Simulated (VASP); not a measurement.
# K2PtC6N6 (P-31m) in VASP: single point with PBE

Aim: the single point of K2PtC6N6 with PBE.

All numbers are computed with VASP 6.6.1; they aren't measurements. Logs are shortened: lines on timing, memory, paths and dates and some standing lists are left out, and cuts for length are marked.

## 1. The cell of the first run

It takes space group P-31m (No. 162, trigonal). Conventional cell: a = 7.393 Å, b = 7.393 Å, c = 6.661 Å, α = 90.00°, β = 90.00°, γ = 120.00°. Within 3.7 Å of K (site symmetry 32) lie 6 N at 2.83 Å and 6 C at 3.67 Å. Within 2.7 Å of Pt (site symmetry -3m) lie 6 C at 2.02 Å. Within 1.6 Å of C (site symmetry m) lie 1 N at 1.16 Å. Within 1.6 Å of N (site symmetry m) lie 1 C at 1.16 Å.

## 2. Single point, PBE

Input file INCAR:

```
SYSTEM = K2PtC6N6
ALGO = Normal ; EDIFF = 1E-6
ENCUT = 520 ; GGA = PE
ISIF = 2 ; ISMEAR = -1
LASPH = .TRUE. ; LCHARG = .TRUE.
LELF = .TRUE. ; LREAL = Auto
LVHAR = .TRUE. ; LWAVE = .FALSE.
NBANDS = 54 ; NELM = 60
PREC = Accurate ; SIGMA = 0.05
```

Input file KPOINTS:

```
k-points
0
G
  5 5 5
  0 0 0
```

Input file POSCAR:

```
K2PtC6N6
1.0
    7.3927988720      0.0000000000      0.0000000000
   -3.6963994360      6.4023516282      0.0000000000
    0.0000000000      0.0000000000      6.6613000000
K Pt C N
2 1 6 6
Direct
    0.3333333333      0.6666666667      0.5000000000
    0.6666666667      0.3333333333      0.5000000000
    0.0000000000      0.0000000000      0.0000000000
    0.2230062416      0.2230062416      0.1739738714
    0.7769937584      0.0000000000      0.1739738714
    0.0000000000      0.7769937584      0.1739738714
    0.7769937584      0.7769937584      0.8260261286
    0.0000000000      0.2230062416      0.8260261286
    0.2230062416      0.0000000000      0.8260261286
    0.3513219900      0.3513219900      0.2750804217
    0.6486780100      0.0000000000      0.2750804217
    0.0000000000      0.6486780100      0.2750804217
    0.6486780100      0.6486780100      0.7249195783
    0.0000000000      0.3513219900      0.7249195783
    0.3513219900      0.0000000000      0.7249195783
```

Potentials or basis: VASP PAW PBE potentials, release 64 (K_sv, Pt, C, N).

Run with:

```bash
$ cat potpaw_PBE.64/K_sv/POTCAR potpaw_PBE.64/Pt/POTCAR potpaw_PBE.64/C/POTCAR potpaw_PBE.64/N/POTCAR > POTCAR
$ mpirun -np 1 vasp_std > vasp.out
```

OUTCAR:

```text
SYSTEM = K2PtC6N6
   EDIFF = 1E-6
   ENCUT = 520
   GGA = PE
   ISIF = 2
   ISMEAR = -1
   LASPH = .TRUE.
   LREAL = Auto
   NELM = 60
   PREC = Accurate

 ion  position               nearest neighbor table
   1  0.333  0.667  0.500-
   2  0.667  0.333  0.500-
   3  0.000  0.000  0.000-   4 2.02   6 2.02   7 2.02   8 2.02   5 2.02   9 2.02
   4  0.223  0.223  0.174-  10 1.16   3 2.02
   5  0.777  0.000  0.174-  11 1.16   3 2.02
   6  0.000  0.777  0.174-  12 1.16   3 2.02
   7  0.777  0.777  0.826-  13 1.16   3 2.02
   8  0.000  0.223  0.826-  14 1.16   3 2.02
   9  0.223  0.000  0.826-  15 1.16   3 2.02
  10  0.351  0.351  0.275-   4 1.16
  11  0.649  0.000  0.275-   5 1.16
  12  0.000  0.649  0.275-   6 1.16
  13  0.649  0.649  0.725-   7 1.16
  14  0.000  0.351  0.725-   8 1.16
  15  0.351  0.000  0.725-   9 1.16

  LATTYP: Found a hexagonal cell.
 ALAT       =     7.3927988720
 C/A-ratio  =     0.9010525128

  Lattice vectors:

 A1 = (   7.3927988720,   0.0000000000,   0.0000000000)
 A2 = (  -3.6963994360,   6.4023516282,   0.0000000000)
 A3 = (   0.0000000000,   0.0000000000,   6.6613000000)

Analysis of symmetry for initial positions (statically):
=====================================================================
 Subroutine PRICEL returns:
 Original cell was already a primitive cell.

 Routine SETGRP: Setting up the symmetry group for a
 hexagonal supercell.

 Subroutine GETGRP returns: Found 12 space group operations
 (whereof 12 operations were pure point group operations)
 out of a pool of 24 trial point group operations.

The static configuration has the point symmetry D_3d.

Analysis of symmetry for dynamics (positions and initial velocities):
=====================================================================
 Subroutine PRICEL returns:
 Original cell was already a primitive cell.

 Routine SETGRP: Setting up the symmetry group for a
 hexagonal supercell.

 Subroutine GETGRP returns: Found 12 space group operations
 (whereof 12 operations were pure point group operations)
 out of a pool of 24 trial point group operations.

The dynamic configuration has the point symmetry D_3d.

 Subroutine INISYM returns: Found 12 space group operations
[... 127 lines left out ...]
   PSTRESS=    0.0 pullay stress
   NELECT =      82.0000    total number of electrons
   NUPDOWN=      -1.0000    fix difference up-down
   EMIN   =  10.00;   EMAX   =-10.00  energy-range for DOS
   EFERMI =   0.00;   METHOD = LEGACY
   ISMEAR =    -1;   SIGMA  =   0.05  broadening in eV -4-tet -1-fermi 0-gaus
   EFERMI_NEDOS =   21; number of points for ismear=-14 and -15
   IALGO  =     38    algorithm
   IMIX   =      4    mixing-type and parameters
     AMIX     =   0.40;   BMIX     =  1.00
     AMIX_MAG =   1.60;   BMIX_MAG =  1.00
  volume/ion in A,a.u.               =      21.02       141.84
  Fermi-wavevector in a.u.,A,eV,Ry     =   1.044986  1.974736 14.857493  1.091995
  Thomas-Fermi vector in A             =   2.179762
   LORBIT       =      0    0 simple, 1 ext, 2 COOP (PROOUT), +10 PAW based schemes
   GGA     = PE    functional components
   LHFCALC =     F    Hartree Fock is set to
   AEXX    =    0.0000 exact exchange contribution
   IVDW    =     0    specifies the selected vdW correction
   LEPSILON=     F    determine dielectric tensor
   LRPA    =     F    only Hartree local field effects (RPA)
 non-spin polarized calculation
  energy-cutoff  :      520.00
  volume of cell :      315.29
 maximum number of plane-waves:      8520
 NGX is ok and might be reduce to    56
   NGX = 27   NGY = 27   NGZ = 25

 number of electron      82.0000008 magnetization

 Free energy of the ion-electron system (eV)
  ---------------------------------------------------
  ext. energy  EPLUGINS =         0.00000000
  ---------------------------------------------------
  free energy    TOTEN  =      -113.26441183 eV

  energy without entropy =     -113.26441183  energy(sigma->0) =     -113.26441183

 E-fermi :  -2.3988     XC(G=0):  -7.1778

 val. band max:       -3.5643396383   @ k =  -0.2000  -0.4000   0.4000
 cond. band min:       2.0908583976   @ k =   0.4000   0.2000   0.4000
 fundamental gap:      5.6551980358
 Fermi energy:        -2.3987755755

 k-point     1 :       0.0000    0.0000    0.0000
  band No.  band energies     occupation
      1     -29.3463      2.00000
      2     -29.3370      2.00000
      3     -18.4950      2.00000
      4     -18.3777      2.00000
      5     -18.3734      2.00000
      6     -18.3734      2.00000
[... 1053 lines left out ...]
     52       3.8845      0.00000
     53       4.8448      0.00000
 [bands above 53 left out]

------------------------ aborting loop because EDIFF is reached ----------------------------------------

  FORCE on cell =-STRESS in cart. coord.  units (eV):
  Direction    XX          YY          ZZ          XY          YZ          ZX
  --------------------------------------------------------------------------------------
  -------------------------------------------------------------------------------------
  Total        2.4343939      2.4343939      2.6960416     -0.0000000      0.0000000      0.0000000
  in kB       12.3706928     12.3706928     13.7002899     -0.0000000      0.0000000      0.0000000
  external PRESSURE =      12.8138918 kB  Pullay stress =       0.0000000 kB

 VOLUME and BASIS-vectors are now :
 -----------------------------------------------------------------------------
  energy-cutoff  :      520.00
  volume of cell :      315.29
      direct lattice vectors                 reciprocal lattice vectors
     7.392798872  0.000000000  0.000000000     0.135266767  0.078096304  0.000000000
    -3.696399436  6.402351628  0.000000000     0.000000000  0.156192608  0.000000000
     0.000000000  0.000000000  6.661300000     0.000000000  0.000000000  0.150120847

 POSITION                                       TOTAL-FORCE (eV/Angst)
 -----------------------------------------------------------------------------------
     -0.00000      4.26823      3.33065        -0.000000     -0.000000      0.000000
      3.69640      2.13412      3.33065         0.000000     -0.000000      0.000000
      0.00000      0.00000      0.00000        -0.000000     -0.000000      0.000000
      0.82432      1.42776      1.15889        -0.191999     -0.332552     -0.269530
      5.74416      0.00000      1.15889         0.383999     -0.000000     -0.269530
     -2.87208      4.97459      1.15889        -0.191999      0.332552     -0.269530
      2.87208      4.97459      5.50241         0.191999      0.332552      0.269530
     -0.82432      1.42776      5.50241         0.191999     -0.332552      0.269530
      1.64864      0.00000      5.50241        -0.383999     -0.000000      0.269530
      1.29863      2.24929      1.83239         0.173291      0.300149      0.241295
      4.79555      0.00000      1.83239        -0.346582     -0.000000      0.241295
     -2.39777      4.15306      1.83239         0.173291     -0.300149      0.241295
      2.39777      4.15306      4.82891        -0.173291     -0.300149     -0.241295
     -1.29863      2.24929      4.82891        -0.173291      0.300149     -0.241295
      2.59725      0.00000      4.82891         0.346582     -0.000000     -0.241295
 -----------------------------------------------------------------------------------
    total drift:                                0.000000      0.000000      0.000000

  FREE ENERGIE OF THE ION-ELECTRON SYSTEM (eV)
  ---------------------------------------------------
  free  energy   TOTEN  =      -113.2644118265 eV

  energy  without entropy=     -113.2644118264  energy(sigma->0) =     -113.26441183
```

OSZICAR:

```text
N       E                     dE             d eps       ncg     rms          rms(c)
DAV:   1     0.567103098876E+03    0.56710E+03   -0.38027E+04  2052   0.133E+03
DAV:   2    -0.727363193032E+02   -0.63984E+03   -0.62241E+03  2750   0.330E+02
DAV:   3    -0.130767768509E+03   -0.58031E+02   -0.57626E+02  2752   0.980E+01
DAV:   4    -0.132462513796E+03   -0.16947E+01   -0.16839E+01  2760   0.169E+01
DAV:   5    -0.132600002040E+03   -0.13749E+00   -0.13738E+00  3610   0.323E+00    0.357E+01
DAV:   6    -0.116258461007E+03    0.16342E+02   -0.69204E+01  2316   0.449E+01    0.195E+01
DAV:   7    -0.113587466253E+03    0.26710E+01   -0.19570E+01  2328   0.212E+01    0.773E+00
DAV:   8    -0.113335646917E+03    0.25182E+00   -0.21301E+00  2672   0.575E+00    0.380E+00
DAV:   9    -0.113261492683E+03    0.74154E-01   -0.31636E-01  2956   0.244E+00    0.119E+00
DAV:  10    -0.113262311182E+03   -0.81850E-03   -0.37597E-02  2680   0.918E-01    0.383E-01
DAV:  11    -0.113263651088E+03   -0.13399E-02   -0.10138E-02  2626   0.411E-01    0.186E-01
DAV:  12    -0.113264320572E+03   -0.66948E-03   -0.14028E-03  3000   0.164E-01    0.816E-02
DAV:  13    -0.113264414131E+03   -0.93559E-04   -0.38121E-04  2464   0.889E-02    0.262E-02
DAV:  14    -0.113264413827E+03    0.30377E-06   -0.29081E-05  3160   0.244E-02    0.133E-02
DAV:  15    -0.113264411778E+03    0.20499E-05   -0.11293E-05  2464   0.165E-02    0.292E-03
DAV:  16    -0.113264411826E+03   -0.48875E-07   -0.69699E-07  1816   0.406E-03
   1 F= -.11326441E+03 E0= -.11326441E+03  d E =-.830711E-10
```

stdout:

```text
POSCAR found type information on POSCAR K PtC N
 POSCAR found :  4 types and      15 ions
 scaLAPACK will be used
 LDA part: xc-table for (Slater+PW92), standard interpolation
 POSCAR, INCAR and KPOINTS ok, starting setup
 FFT: planning ... GRIDC
 FFT: planning ... GRID_SOFT
 FFT: planning ... GRID
 WAVECAR not read
 entering main loop
```

Wall time 6.9 min (1 thread of Intel Xeon Platinum 8375C at 2.90GHz (Ice Lake), shared host); peak memory 0.51 GiB.

Results:

* Free energy: -113.2644 eV
* Pressure: 1.3 GPa
* Largest force: 0.469 eV/Å
* Band gap on the k mesh: 5.66 eV (least direct gap 5.66 eV)

Forces on the atoms (eV/Å):
```
K    0.000  0.000  0.000
K    0.000  0.000  0.000
Pt   0.000  0.000  0.000
C   -0.192 -0.333 -0.270
C    0.384  0.000 -0.270
C   -0.192  0.333 -0.270
C    0.192  0.333  0.270
C    0.192 -0.333  0.270
C   -0.384  0.000  0.270
N    0.173  0.300  0.241
N   -0.347  0.000  0.241
N    0.173 -0.300  0.241
N   -0.173 -0.300 -0.241
N   -0.173  0.300 -0.241
N    0.347  0.000 -0.241
```

Caveat: spin-orbit coupling is left out, which moves the levels of the heavy elements.
